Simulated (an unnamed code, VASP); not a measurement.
# LiNbO3: VASP beside the unnamed code

```
Li Nb O
1.0
     2.51630    1.45278    4.53368
    -2.51630    1.45278    4.53368
     0.00000   -2.90557    4.53368
Li Nb O
2 2 6
Direct
  0.28359 0.28359 0.28359
  0.78359 0.78359 0.78359
  0.99984 0.99984 0.99984
  0.49984 0.49984 0.49984
  0.09879 0.37430 0.71530
  0.71530 0.09879 0.37430
  0.37430 0.71530 0.09879
  0.21530 0.87430 0.59879
  0.87430 0.59879 0.21530
  0.59879 0.21530 0.87430
```

Alike in both runs: functional r2SCAN; k mesh 6 × 6 × 6; occupations fermi-dirac, width 0.02 eV; no spin polarisation.

The unnamed code relaxed the structure, and its values are those at the end. VASP's run is a single point on that final structure, the one shown.

|  | VASP | unnamed code |
| --- | --- | --- |
| version | VASP 6.6.1 | unnamed code |
| potentials or method | VASP PAW PBE potentials, release 64 (Li_sv, Nb_sv, O) | PAW plane waves |
| plane-wave cutoff (eV) | 520 | 500 |
| valence electrons in the cell | 68 | 68 |

```tsv
	VASP	unnamed code	unnamed code less VASP
gap on the k mesh at the Fermi level (eV)	4.09	4.11	+0.016
rms of the force components (eV/Å)	0.019	0.000	-0.0182
```

VASP's potentials were made for PBE, not for r2SCAN. The functional is the same, so the differences come from potentials, cutoffs and numerics. The unnamed code's warnings: stress scf threshold loose.

Noted on VASP's run: the cutoff is under 1.25 times that of the potentials, so the pressure is a little rough.

Run times:

- unnamed code: 18 s of wall time on 4 threads of an AMD EPYC 9R45 (Zen 5), started by `dft run input.yaml --threads 4 --pin off --max-ram 10240MiB --backend cpu --events-out ev --progress --plain --runs-dir out`.

Each run was timed once on a shared host, so it is rough. The unnamed code's time covers its whole relaxation, of 6 steps. The unnamed code was a development build. These times show the scale of the cost.
